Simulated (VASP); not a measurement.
# Al15ZnN16 (a cell with a defect) in VASP: single point with LDA

Aim: the single point of Al15ZnN16 (a cell with a defect) with LDA.

Program: VASP 6.6.1. These are calculated values, not measurements. Logs are shortened: lines on timing, memory, paths and dates and some standing lists are left out, and cuts for length are marked.

## Step 1: The cell of the first run

The cell holds a defect, 32 atoms: a = 6.260 Å, b = 6.260 Å, c = 10.036 Å, α = 90.00°, β = 90.00°, γ = 120.00°.

## Step 2: Single point, LDA

The input, INCAR:

```
SYSTEM = Al15ZnN16
  PREC = Accurate
  ENCUT = 520
  EDIFF = 1E-6
  ISMEAR = -1
  SIGMA = 0.01
  LREAL = Auto
  LASPH = .TRUE.
  NELM = 120
  ALGO = Normal
  ISIF = 2
  LWAVE = .FALSE.
  LCHARG = .FALSE.
  GGA = CA
  NELECT = 138.0
  NBANDS = 90
  GGA_COMPAT = .FALSE.
```

The input, KPOINTS:

```
Automatic mesh
0
Gamma
  1 1 1
  0.25 0.25 0.25
```

The input, POSCAR:

```
Al15ZnN16
1.0
    6.2604124029      0.0000000578      0.0000000000
   -3.1302062515      5.4216761502      0.0000000000
    0.0000000000      0.0000000000     10.0361163407
Al Zn N
15 1 16
Direct
    0.3357057742      0.1686860797      0.2520129684
    0.3351939372      0.1692912196      0.7502545375
    0.1686004583      0.3357814069      0.9984100891
    0.3361748168      0.6689005999      0.2519268475
    0.1725682690      0.8384506182      0.4986024147
    0.3350651666      0.6680448888      0.7504503227
    0.1685114777      0.8357337351      1.0007069985
    0.8353564103      0.1681292919      0.2517949583
    0.6661045792      0.3319350674      0.4986172556
    0.8365020303      0.1694087805      0.7505452911
    0.6685028119      0.3357739166      1.0006801042
    0.8359207007      0.6684650628      0.2513759075
    0.6677463082      0.8370311804      0.4989612861
    0.8356544758      0.6688665203      0.7486270576
    0.6685826901      0.8356564162      1.0005263823
    0.1664005185      0.3379927454      0.5017114351
    0.3404163929      0.1642118457      0.4371013792
    0.1700818487      0.3341441667      0.1882423041
    0.3352788373      0.1690905731      0.9410965923
    0.1699165658      0.3345127708      0.7045173785
    0.3438570135      0.6868680222      0.4369997157
    0.1688258428      0.8333743569      0.1887562271
    0.3352732089      0.6726306218      0.9412969812
    0.1702606939      0.8345799559      0.6904622778
    0.8179951747      0.1609611687      0.4369245076
    0.6708327316      0.3354184023      0.1887215742
    0.8316984409      0.1690392731      0.9412954399
    0.6697700760      0.3339707143      0.6904500932
    0.8347305030      0.6698365389      0.4404930027
    0.6709614745      0.8332155592      0.1885586276
    0.8341756451      0.6701104586      0.9391161525
    0.6698775509      0.8344677536      0.6911227645
```

Potentials or basis: VASP PAW LDA potentials, release 64 (Al, Zn, N).

The run is started by

```
$ cat potpaw_LDA.64/Al/POTCAR potpaw_LDA.64/Zn/POTCAR potpaw_LDA.64/N/POTCAR > POTCAR
$ mpirun -np 1 vasp_std > vasp.out
```

OUTCAR:

```text
SYSTEM = Al15ZnN16
   PREC = Accurate
   ENCUT = 520
   EDIFF = 1E-6
   ISMEAR = -1
   LREAL = Auto
   LASPH = .TRUE.
   NELM = 120
   ISIF = 2
   GGA = CA
   NELECT = 138.0

 ion  position               nearest neighbor table
   1  0.336  0.169  0.252-  17 1.86  18 1.91  26 1.92  22 1.93   5 3.05   9 3.06  11 3.10   7 3.10
                            16 3.11   3 3.12   8 3.13   4 3.13  12 3.13  12 3.13   4 3.13   8 3.13
   2  0.335  0.169  0.750-  20 1.85  28 1.91  24 1.91  19 1.92   3 3.08  16 3.09  11 3.10   7 3.10
                             5 3.10   9 3.10  10 3.12   6 3.12  14 3.13  14 3.13   6 3.14  10 3.14
   3  0.169  0.336  0.998-  19 1.90  18 1.91  23 1.91  27 1.91  10 3.07   6 3.07   2 3.08   8 3.12
                             4 3.12   1 3.12  11 3.13  15 3.13   7 3.13   7 3.13  15 3.13  11 3.13
   4  0.336  0.669  0.252-  21 1.86  22 1.91  30 1.92  18 1.92  13 3.06   5 3.06  16 3.08  15 3.10
                             7 3.11   3 3.12   8 3.13  12 3.13   1 3.13   1 3.13  12 3.13   8 3.14
   5  0.173  0.838  0.499-  21 1.86  17 1.87  29 1.92  24 1.93   1 3.05   4 3.06  12 3.08   9 3.09
                             2 3.10  14 3.10  13 3.10   6 3.11  16 3.11  16 3.15  13 3.16   9 3.17
   6  0.335  0.668  0.750-  20 1.87  24 1.89  32 1.91  23 1.92  16 3.07   3 3.07  15 3.09   7 3.10
                            13 3.10   5 3.11  10 3.12   2 3.12  14 3.13  14 3.13   2 3.14  10 3.14
   7  0.169  0.836  0.001-  23 1.89  22 1.89  19 1.90  31 1.92  12 3.10   2 3.10   6 3.10   1 3.10
                             4 3.11  14 3.11  15 3.13  11 3.13   3 3.13  11 3.13   3 3.13  15 3.13
   8  0.835  0.168  0.252-  25 1.86  26 1.91  30 1.92  18 1.92  13 3.06   9 3.07  16 3.08  15 3.10
                            11 3.10   3 3.12   4 3.13   1 3.13  12 3.13  12 3.13   1 3.13   4 3.14
   9  0.666  0.332  0.499-  25 1.86  17 1.87  29 1.92  28 1.93   1 3.06   8 3.07  12 3.08   5 3.09
[... 17 lines left out ...]
  19  0.335  0.169  0.941-   3 1.90  11 1.90   7 1.90   2 1.92
  20  0.170  0.335  0.705-   2 1.85  10 1.87   6 1.87  16 2.04
  21  0.344  0.687  0.437-   5 1.86   4 1.86  13 1.86  16 2.00
  22  0.169  0.833  0.189-   7 1.89   4 1.91  12 1.91   1 1.93
[... 8 lines left out ...]
  31  0.834  0.670  0.939-  15 1.90  14 1.91  11 1.92   7 1.92
  32  0.670  0.834  0.691-  14 1.89   6 1.91  10 1.91  13 1.93

  LATTYP: Found a hexagonal cell.
 ALAT       =     6.2604124029
 C/A-ratio  =     1.6031078617

  Lattice vectors:

 A1 = (   6.2604124029,   0.0000000578,   0.0000000000)
 A2 = (  -3.1302062515,   5.4216761502,   0.0000000000)
 A3 = (   0.0000000000,   0.0000000000,  10.0361163407)

Analysis of symmetry for initial positions (statically):
=====================================================================
 Subroutine PRICEL returns:
 Original cell was already a primitive cell.

 Routine SETGRP: Setting up the symmetry group for a
 hexagonal supercell.

 Subroutine GETGRP returns: Found  1 space group operations
 (whereof  1 operations were pure point group operations)
 out of a pool of 24 trial point group operations.

The static configuration has the point symmetry C_1 .

Analysis of symmetry for dynamics (positions and initial velocities):
=====================================================================
 Subroutine PRICEL returns:
 Original cell was already a primitive cell.

 Routine SETGRP: Setting up the symmetry group for a
 hexagonal supercell.

 Subroutine GETGRP returns: Found  1 space group operations
 (whereof  1 operations were pure point group operations)
 out of a pool of 24 trial point group operations.

The dynamic configuration has the point symmetry C_1 .

 Subroutine INISYM returns: Found  1 space group operations
 (whereof  1 operations are pure point group operations),
 and found     1 'primitive' translations

----------------------------------------------------------------------------------------

                                     Primitive cell

  volume of cell :     340.6451

  direct lattice vectors                    reciprocal lattice vectors
     6.260412403  0.000000058  0.000000000     0.159733885  0.092222403  0.000000000
    -3.130206252  5.421676150  0.000000000    -0.000000002  0.184444804  0.000000000
     0.000000000  0.000000000 10.036116341     0.000000000  0.000000000  0.099640136

  length of vectors
     6.260412403  6.260412403 10.036116341     0.184444804  0.184444804  0.099640136

  position of ions in fractional coordinates (direct lattice)
     0.335705774  0.168686080  0.252012968
     0.335193937  0.169291220  0.750254537
     0.168600458  0.335781407  0.998410089
     0.336174817  0.668900600  0.251926848
     0.172568269  0.838450618  0.498602415
     0.335065167  0.668044889  0.750450323
[... 24 lines left out ...]
     0.834175645  0.670110459  0.939116152
     0.669877551  0.834467754  0.691122765

  ion indices of the primitive-cell ions
   primitive index   ion index
                 1           1
                 2           2
                 3           3
                 4           4
                 5           5
                 6           6
[... 24 lines left out ...]
                31          31
                32          32

----------------------------------------------------------------------------------------

 KPOINTS: Automatic mesh

Automatic generation of k-mesh.
 Grid dimensions read from file:
 generate k-points for:    1    1    1

 Generating k-lattice:

  Cartesian coordinates                     Fractional coordinates (reciprocal lattice)
     0.159733885  0.092222403  0.000000000     1.000000000  0.000000000  0.000000000
    -0.000000002  0.184444804  0.000000000     0.000000000  1.000000000  0.000000000
     0.000000000  0.000000000  0.099640136     0.000000000  0.000000000  1.000000000

  Length of vectors
     0.184444804  0.184444804  0.099640136

  Shift w.r.t. Gamma in fractional coordinates (k-lattice)
     0.250000000  0.250000000  0.250000000

 Subroutine IBZKPT returns following result:
 ===========================================

 Found      6 irreducible k-points:

 Following reciprocal coordinates:
            Coordinates               Weight
  0.250000  0.250000  0.250000      2.000000
 -0.250000  0.500000  0.250000      2.000000
  0.500000  0.250000  0.250000      2.000000
 -0.250000 -0.250000  0.250000      2.000000
  0.250000  0.500000  0.250000      2.000000
  0.500000 -0.250000  0.250000      2.000000
   k-points           NKPTS =      6   k-points in BZ     NKDIM =      6   number of bands    NBANDS=     90
   number of dos      NEDOS =    301   number of ions     NIONS =     32
   total plane-waves  NPLWV = 184320
   dimension x,y,z NGX =    48 NGY =   48 NGZ =   80
   dimension x,y,z NGXF=    96 NGYF=   96 NGZF=  160
   ions per type =              15   1  16
   NGX,Y,Z   is equivalent  to a cutoff of  12.75, 12.75, 13.25 a.u.
   NGXF,Y,Z  is equivalent  to a cutoff of  25.49, 25.49, 26.50 a.u.
 SYSTEM =  Al15ZnN16
   PREC   = accura    normal or accurate (medium, high low for compatibility)
   ISTART =      0    job   : 0-new  1-cont  2-samecut
   ICHARG =      2    charge: 1-file 2-atom 10-const
   ISPIN  =      1    spin polarized calculation?
   LNONCOLLINEAR =      F non collinear calculations
   LSORBIT =      F    spin-orbit coupling
   LASPH  =      T    aspherical Exc in radial PAW
   ENCUT  =  520.0 eV  38.22 Ry    6.18 a.u.  11.64 11.64 18.66*2*pi/ulx,y,z
   NELM   =    120;   NELMIN=  2; NELMDL= -5     # of ELM steps
   EDIFF  = 0.1E-05   stopping-criterion for ELM
   LREAL  =      T    real-space projection
   EDIFFG = 0.1E-04   stopping-criterion for IOM
   NSW    =      0    number of steps for IOM
   IBRION =     -1    ionic relax: 0-MD 1-quasi-New 2-CG
   NFREE  =      0    steps in history (QN), initial steepest desc. (CG)
   ISIF   =      2    stress and relaxation
   ISYM   =      2    0-nonsym 1-usesym 2-fastsym
   POTIM  = 0.5000    time-step for ionic-motion
   TEBEG  =    0.0;   TEEND  =   0.0 temperature during run
   PSTRESS=    0.0 pullay stress
   NELECT =     138.0000    total number of electrons
   NUPDOWN=      -1.0000    fix difference up-down
   EMIN   =  10.00;   EMAX   =-10.00  energy-range for DOS
   EFERMI =   0.00;   METHOD = LEGACY
   ISMEAR =    -1;   SIGMA  =   0.01  broadening in eV -4-tet -1-fermi 0-gaus
   EFERMI_NEDOS =   21; number of points for ismear=-14 and -15
   IALGO  =     38    algorithm
   IMIX   =      4    mixing-type and parameters
     AMIX     =   0.40;   BMIX     =  1.00
     AMIX_MAG =   1.60;   BMIX_MAG =  1.00
  volume/ion in A,a.u.               =      10.65        71.84
  Fermi-wavevector in a.u.,A,eV,Ry     =   1.211343  2.289106 19.964533  1.467352
  Thomas-Fermi vector in A             =   2.346861
   LORBIT       =      0    0 simple, 1 ext, 2 COOP (PROOUT), +10 PAW based schemes
   GGA     = CA    functional components
   LHFCALC =     F    Hartree Fock is set to
   AEXX    =    0.0000 exact exchange contribution
   IVDW    =     0    specifies the selected vdW correction
   LEPSILON=     F    determine dielectric tensor
   LRPA    =     F    only Hartree local field effects (RPA)
 non-spin polarized calculation
  energy-cutoff  :      520.00
  volume of cell :      340.65
 maximum number of plane-waves:      9150
 NGX is ok and might be reduce to    48

 number of electron     138.0000004 magnetization

 Free energy of the ion-electron system (eV)
  ---------------------------------------------------
  ext. energy  EPLUGINS =         0.00000000
  ---------------------------------------------------
  free energy    TOTEN  =      -252.87388276 eV

  energy without entropy =     -252.87388276  energy(sigma->0) =     -252.87388276

 E-fermi :   5.9807     XC(G=0): -11.2665

 val. band max:        5.6883895299   @ k =   0.2500   0.2500   0.2500
 cond. band min:      10.7044243020   @ k =   0.5000  -0.2500   0.2500
 fundamental gap:      5.0160347721
 Fermi energy:         5.9807393285

 k-point     1 :       0.2500    0.2500    0.2500
  band No.  band energies     occupation
      1      -8.9569      2.00000
      2      -8.4636      2.00000
      3      -8.3367      2.00000
      4      -8.2733      2.00000
      5      -7.9285      2.00000
      6      -7.8196      2.00000
[... 493 lines left out ...]
     80      12.3574      0.00000
     81      12.5360      0.00000
 [bands above 81 left out]

------------------------ aborting loop because EDIFF is reached ----------------------------------------

  FORCE on cell =-STRESS in cart. coord.  units (eV):
  Direction    XX          YY          ZZ          XY          YZ          ZX
  --------------------------------------------------------------------------------------
  -------------------------------------------------------------------------------------
  Total       -5.9221807     -7.7645841      3.7181124     -1.4901545     -0.0422866      0.0754100
  in kB      -27.8541576    -36.5196476     17.4876275     -7.0087357     -0.1988894      0.3546805
  external PRESSURE =     -15.6287259 kB  Pullay stress =       0.0000000 kB

 VOLUME and BASIS-vectors are now :
 -----------------------------------------------------------------------------
  energy-cutoff  :      520.00
  volume of cell :      340.65
      direct lattice vectors                 reciprocal lattice vectors
     6.260412403  0.000000058  0.000000000     0.159733885  0.092222403  0.000000000
    -3.130206252  5.421676150  0.000000000    -0.000000002  0.184444804  0.000000000
     0.000000000  0.000000000 10.036116341     0.000000000  0.000000000  0.099640136

 POSITION                                       TOTAL-FORCE (eV/Angst)
 -----------------------------------------------------------------------------------
      1.57363      0.91456      2.52923         0.092448     -0.057442      0.011205
      1.56854      0.91784      7.52964         0.110447     -0.068189      0.005917
      0.00444      1.82050     10.02016        -0.109716      0.061353      0.020678
      0.01080      3.62656      2.52837         0.094098     -0.058141      0.016739
     -1.54417      4.54581      5.00403        -0.099300      0.074849     -0.004974
      0.00653      3.62192      7.53161         0.108111     -0.095071      0.006120
[... 24 lines left out ...]
      3.12470      3.63312      9.42508         0.165374     -0.093604     -0.009709
      1.58165      4.52421      6.93619        -0.165073      0.106381     -0.062204
 -----------------------------------------------------------------------------------
    total drift:                                0.001401     -0.000008      0.007075

  FREE ENERGIE OF THE ION-ELECTRON SYSTEM (eV)
  ---------------------------------------------------
  free  energy   TOTEN  =      -252.8738827644 eV

  energy  without entropy=     -252.8738827644  energy(sigma->0) =     -252.87388276
```

It took 7.3 min on 1 thread of Intel Xeon (Emerald Rapids), shared host; peak memory 0.41 GiB.

What came out:

```
Free energy   : -252.8739 eV
Largest force : 0.273 eV/Å
```

Forces in eV/Å, atoms in the order of the input:
```
Al   0.092 -0.057  0.011
Al   0.110 -0.068  0.006
Al  -0.110  0.061  0.021
Al   0.094 -0.058  0.017
Al  -0.099  0.075 -0.005
Al   0.108 -0.095  0.006
Al  -0.106  0.077  0.009
Al   0.101 -0.052  0.027
Al  -0.114  0.051 -0.006
Al   0.127 -0.055 -0.005
Al  -0.112  0.056  0.010
Al   0.094 -0.060  0.005
Al  -0.102  0.055  0.034
Al   0.120 -0.084  0.019
Al  -0.105  0.064  0.012
Zn   0.053 -0.017 -0.039
N    0.082 -0.052  0.094
N   -0.164  0.100 -0.008
N    0.175 -0.108  0.008
N   -0.208  0.123 -0.128
N    0.033 -0.251  0.016
N   -0.158  0.099 -0.004
N    0.173 -0.105 -0.031
N   -0.158  0.100  0.019
N    0.219  0.079  0.015
N   -0.160  0.097 -0.003
N    0.177 -0.097 -0.022
N   -0.161  0.106  0.025
N    0.153 -0.090 -0.018
N   -0.155  0.094 -0.011
N    0.165 -0.094 -0.010
N   -0.165  0.106 -0.062
```

Caveat: the k points lie up to 0.58 Å⁻¹ apart; the cell carries a net charge on a neutralising background, which shifts energy and pressure; the cell is charged against a uniform background, so pressure and absolute levels hang on convention.
